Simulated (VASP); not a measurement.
# HfZrSe4 (P4/mmm) in VASP: notebook, part 2 of 2

VASP 6.6.1. Earlier steps stand in the parts before.

**4. Relaxation of cell and atoms, PBE**

This run uses another cell than the first one, of 23.71 Å³/atom.

Contents of INCAR:

```
PREC = Accurate
ENCUT = 600
EDIFF = 1E-6
ISMEAR = 0
SIGMA = 0.1
LREAL = False
LASPH = True
NELM = 80
ALGO = Normal
ISIF = 3
LWAVE = False
LCHARG = False
GGA = PE
IBRION = 2
NSW = 100
EDIFFG = -0.01
```

Contents of KPOINTS:

```
Automatic mesh
0
Gamma
  8 8 6
```

Contents of POSCAR:

```
HfZrSe4
1.0
    4.6371205690      0.0000000000      0.0000000000
    0.0000000000      4.6371205690      0.0000000000
    0.0000000000      0.0000000000      6.6149853065
Zr Hf Se
1 1 4
Direct
    0.5000000000      0.5000000000      0.5000000000
    0.0000000000      0.0000000000      0.0000000000
    0.5000000000      0.0000000000      0.7519695122
    0.0000000000      0.5000000000      0.2480304878
    0.5000000000      0.0000000000      0.2480304878
    0.0000000000      0.5000000000      0.7519695122
```

Potentials or basis: VASP PAW PBE potentials, release 64 (Zr_sv, Hf_pv, Se).

Launch:

```sh
cat potpaw_PBE.64/Zr_sv/POTCAR potpaw_PBE.64/Hf_pv/POTCAR potpaw_PBE.64/Se/POTCAR > POTCAR
mpirun -np 1 vasp_std > vasp.out
```

OUTCAR:

```text
PREC = Accurate
   ENCUT = 600
   EDIFF = 1E-6
   ISMEAR = 0
   LREAL = False
   LASPH = True
   NELM = 80
   ISIF = 3
   GGA = PE
   IBRION = 2
   NSW = 100
   EDIFFG = -0.01

 ion  position               nearest neighbor table
   1  0.500  0.500  0.500-   3 2.86   4 2.86   5 2.86   6 2.86   3 2.86   5 2.86   4 2.86   6 2.86

   2  0.000  0.000  0.000-   3 2.84   4 2.84   5 2.84   6 2.84   4 2.84   6 2.84   3 2.84   5 2.84

   3  0.500  0.000  0.752-   2 2.84   2 2.84   1 2.86   1 2.86
   4  0.000  0.500  0.248-   2 2.84   2 2.84   1 2.86   1 2.86
   5  0.500  0.000  0.248-   2 2.84   2 2.84   1 2.86   1 2.86
   6  0.000  0.500  0.752-   2 2.84   2 2.84   1 2.86   1 2.86

  LATTYP: Found a simple tetragonal cell.
 ALAT       =     4.6371205690
 C/A-ratio  =     1.4265286417

  Lattice vectors:

 A1 = (   4.6371205690,   0.0000000000,   0.0000000000)
 A2 = (   0.0000000000,   4.6371205690,   0.0000000000)
 A3 = (   0.0000000000,   0.0000000000,   6.6149853065)

Analysis of symmetry for initial positions (statically):
=====================================================================
 Subroutine PRICEL returns:
 Original cell was already a primitive cell.

 Routine SETGRP: Setting up the symmetry group for a
 simple tetragonal supercell.

 Subroutine GETGRP returns: Found 16 space group operations
 (whereof 16 operations were pure point group operations)
 out of a pool of 16 trial point group operations.

The static configuration has the point symmetry D_4h.

Analysis of symmetry for dynamics (positions and initial velocities):
=====================================================================
 Subroutine PRICEL returns:
 Original cell was already a primitive cell.

 Routine SETGRP: Setting up the symmetry group for a
 simple tetragonal supercell.

 Subroutine GETGRP returns: Found 16 space group operations
 (whereof 16 operations were pure point group operations)
 out of a pool of 16 trial point group operations.

[... 136 lines left out ...]
   IVDW    =     0    specifies the selected vdW correction
   LEPSILON=     F    determine dielectric tensor
   LRPA    =     F    only Hartree local field effects (RPA)
 conjugate gradient relaxation of ions
 non-spin polarized calculation
 Gauss-broadening in eV      SIGMA  =   0.10
  energy-cutoff  :      600.00
  volume of cell :      142.24
 maximum number of plane-waves:      4791
 NGX is ok and might be reduce to    40

--------------------------------------- Ionic step        1  -------------------------------------------

 number of electron      46.0000005 magnetization

 Free energy of the ion-electron system (eV)
  ---------------------------------------------------
  ext. energy  EPLUGINS =         0.00000000
  ---------------------------------------------------
  free energy    TOTEN  =       -38.37081486 eV

  energy without entropy =      -38.36440117  energy(sigma->0) =      -38.36760802

------------------------ aborting loop because EDIFF is reached ----------------------------------------

  FORCE on cell =-STRESS in cart. coord.  units (eV):
  Direction    XX          YY          ZZ          XY          YZ          ZX
  --------------------------------------------------------------------------------------
  -------------------------------------------------------------------------------------
  Total        0.3327405      0.3327405     -0.5673629      0.0000000     -0.0000000      0.0000000
  in kB        3.7479228      3.7479228     -6.3906618      0.0000000     -0.0000000      0.0000000
  external PRESSURE =       0.3683946 kB  Pullay stress =       0.0000000 kB
[... 107 lines left out ...]
--------------------------------------- Ionic step        4  -------------------------------------------

 number of electron      46.0000003 magnetization

 Free energy of the ion-electron system (eV)
  ---------------------------------------------------
  ext. energy  EPLUGINS =         0.00000000
  ---------------------------------------------------
  free energy    TOTEN  =       -38.37325387 eV

  energy without entropy =      -38.36648840  energy(sigma->0) =      -38.36987114

 E-fermi :   5.4438     XC(G=0):  -9.9109

 val. band max:        5.4262532151   @ k =   0.0000   0.0000   0.0000
 cond. band min:       5.4488504925   @ k =   0.1250   0.1250   0.0000
 fundamental gap:      0.0225972774
 Fermi energy:         5.4438164345

 k-point     1 :       0.0000    0.0000    0.0000
  band No.  band energies     occupation
      1     -44.9917      2.00000
      2     -26.9063      2.00000
      3     -26.8991      2.00000
      4     -26.8991      2.00000
      5     -22.9802      2.00000
      6     -22.9589      2.00000
[... 709 lines left out ...]
     26       6.1004      0.00000
     27       6.4543      0.00000

 [... further k-points ...]

------------------------ aborting loop because EDIFF is reached ----------------------------------------

  FORCE on cell =-STRESS in cart. coord.  units (eV):
  Direction    XX          YY          ZZ          XY          YZ          ZX
  --------------------------------------------------------------------------------------
  -------------------------------------------------------------------------------------
  Total        0.0231587      0.0231587      0.0354687      0.0000000      0.0000000      0.0000000
  in kB        0.2608442      0.2608442      0.3994954      0.0000000      0.0000000      0.0000000
  external PRESSURE =       0.3070613 kB  Pullay stress =       0.0000000 kB
[... 21 lines left out ...]
  FREE ENERGIE OF THE ION-ELECTRON SYSTEM (eV)
  ---------------------------------------------------
  free  energy   TOTEN  =       -38.3732538702 eV

  energy  without entropy=      -38.3664884018  energy(sigma->0) =      -38.36987114

 reached required accuracy - stopping structural energy minimisation
```

Run time: 8.8 min. Hardware: 1 thread of Intel Xeon Platinum 8488C (Sapphire Rapids), shared host; peak memory 0.51 GiB.

Results:

* Free energy: -38.3733 eV
* Energy gained by relaxing: 0.4 meV/atom
* Ionic steps: 4
* Pressure after relaxing: 0.0 GPa
* Largest force after relaxing: 0.005 eV/Å
* Band gap on the k mesh: zero (bands 23 and 24 overlap by 0.47 eV)

Forces in eV/Å, atoms in the order of the input:
```
Zr   0.000  0.000  0.000
Hf   0.000  0.000  0.000
Se   0.000  0.000  0.005
Se   0.000  0.000 -0.005
Se   0.000  0.000 -0.005
Se   0.000  0.000  0.005
```

Step by step:
| step | energy change (eV) | largest force (eV/Å) | pressure (GPa) | volume (Å³) |
| --- | --- | --- | --- | --- |
| 1 | 0.0000 | 0.0377 | 0.04 | 142.24 |
| 2 | -0.0024 | 0.0131 | -0.03 | 142.35 |
| 3 | -0.0024 | 0.0119 | -0.04 | 142.36 |
| 4 | -0.0024 | 0.0052 | 0.03 | 142.25 |

Final structure:
```cif
data_structure
_symmetry_space_group_name_H-M 'P 1'
_symmetry_Int_Tables_number 1
_cell_length_a 4.6489
_cell_length_b 4.6489
_cell_length_c 6.5816
_cell_angle_alpha 90.000
_cell_angle_beta 90.000
_cell_angle_gamma 90.000
_cell_volume 142.25
loop_
_atom_site_label
_atom_site_type_symbol
_atom_site_fract_x
_atom_site_fract_y
_atom_site_fract_z
_atom_site_occupancy
Zr1 Zr 0.50000 0.50000 0.50000 1
Hf1 Hf 0.00000 0.00000 0.00000 1
Se1 Se 0.50000 0.00000 0.75235 1
Se2 Se 0.00000 0.50000 0.24765 1
Se3 Se 0.50000 0.00000 0.24765 1
Se4 Se 0.00000 0.50000 0.75235 1
```

Caveat: spin-orbit coupling is left out, which moves the levels of the heavy elements.

**5. Overview**

| task | cell | k mesh | cutoff (eV) | gap on the mesh (eV) | pressure (GPa) | relaxed volume (Å³/atom) | largest force (eV/Å) |
| --- | --- | --- | --- | --- | --- | --- | --- |
| single point | a = 4.652, b = 4.652, c = 6.586 Å, 6 atoms, atomic positions A | 8 × 8 × 6 | 520 | none | -0.2 | - | 0.03 |
| relaxation of cell and atoms | relaxed from a = 4.406, b = 4.406, c = 6.379 Å, 6 atoms, atomic positions B | 4 × 4 × 4 | 600 | none | 0.0 | 23.61 | 0.01 |
| relaxation of cell and atoms | relaxed from a = 4.637, b = 4.637, c = 6.615 Å, 6 atoms, atomic positions A | 8 × 8 × 6 | 600 | none | 0.0 | 23.71 | 0.01 |

Alike in all rows: level PBE; potentials or basis VASP PAW PBE potentials, release 64 (Zr_sv, Hf_pv, Se); no spin polarisation; smearing gaussian 0.1 eV.

Caveats: spin-orbit coupling is left out, which moves the levels of the heavy elements.

Absolute energies hang on the potentials; compare differences alone.

The gap in the log of VASP goes by the Fermi energy; the results here count the filled bands.